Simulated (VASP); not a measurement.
Y7TiN8, 16 atoms in the cell. It takes space group Fm-3m (No. 225, cubic). Conventional cell: a = 9.787 Å, b = 9.787 Å, c = 9.787 Å, α = 90.00°, β = 90.00°, γ = 90.00°. Ti (site symmetry m-3m) has 6 N at 2.34 Å within 3.1 Å. Within 3.2 Å of Y (site symmetry mmm) lie 6 N at 2.45 Å. Y (site symmetry m-3m) has 6 N at 2.55 Å and 12 Y at 3.46 Å within 3.5 Å. N (site symmetry -43m) has 6 Y at 2.45 Å within 3.2 Å. N (site symmetry 4mm) has 1 Ti at 2.34 Å and 5 Y at 2.45 to 2.55 Å within 3.1 Å. 

```yaml
Program: VASP 6.6.1
Task: single point
Functional: PBEsol
Potentials_or_basis: VASP PAW PBE potentials, release 64 (Ti_sv, Y_sv, N)
Cutoff: 600 eV
k_mesh: 3 × 3 × 3
Occupations: gaussian, width 0.05 eV
Spin: collinear spin
Starting_moments: "[0.57, 0.01, 0.02, 0.02, 0.02, 0.02, 0.01, 0.05, 0.0, -0.04, -0.03, -0.03, -0.03, -0.03, -0.04, 0.0] μB"
Fixed_moment: 1 μB
Hubbard_terms: Ti d U = 3.0 eV
Dipole_correction: no
Further_INCAR_settings: ALGO = Normal; EDIFF = 1e-06; NBANDS = 82
```

Potentials or basis: VASP PAW PBE potentials, release 64 (Ti_sv, Y_sv, N).

Command:

```console
$ cat potpaw_PBE.64/Ti_sv/POTCAR potpaw_PBE.64/Y_sv/POTCAR potpaw_PBE.64/N/POTCAR > POTCAR
$ mpirun -np 1 vasp_std > vasp.out
```

Hardware: 1 thread of Intel Xeon 8259CL, on a shared host.

Question: Estimate the wall time of this run.

Answer: Run time: 29 min on 1 thread of Intel Xeon 8259CL, on a shared host, peak memory 0.68 GiB. Counts: scf iterations 23, k points 6.
